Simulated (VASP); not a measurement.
A run of VASP 6.6.1:

INCAR

```
  PREC = Accurate
  ENCUT = 600
  EDIFF = 1E-6
  ISMEAR = 0
  SIGMA = 0.1
  LREAL = False
  LASPH = True
  NELM = 120
  ALGO = Normal
  ISIF = 2
  LWAVE = False
  LCHARG = False
  GGA = PE
  NBANDS = 24
  GGA_COMPAT = False
```

Contents of KPOINTS:

```
regular mesh
0
Gamma
  9 9 2
```

POSCAR

```
BeGe
1.0
    2.7877242221      0.0000000000      0.0000000000
   -1.3938621111      2.4142399950      0.0000000000
    0.0000000000      0.0000000000      8.8651537696
Be Ge
2 2
Direct
    0.6666666667      0.3333333333      0.9095068068
    0.3333333333      0.6666666667      0.0904931932
    0.3333333333      0.6666666667      0.6886006825
    0.6666666667      0.3333333333      0.3113993175
```

Potentials or basis: VASP PAW PBE potentials, release 64 (Be, Ge_d).

Command:

```console
$ cat potpaw_PBE.64/Be/POTCAR potpaw_PBE.64/Ge_d/POTCAR > POTCAR
$ mpirun -np 1 vasp_std > vasp.out
```

Hardware: 1 thread of AMD EPYC (Zen 3), on a shared host.

**Question.** How long does it take, and how much memory?

**Answer.** Run time: 40 s on 1 thread of AMD EPYC (Zen 3), on a shared host, peak memory 0.17 GiB. Counts: scf iterations 12, k points 24.
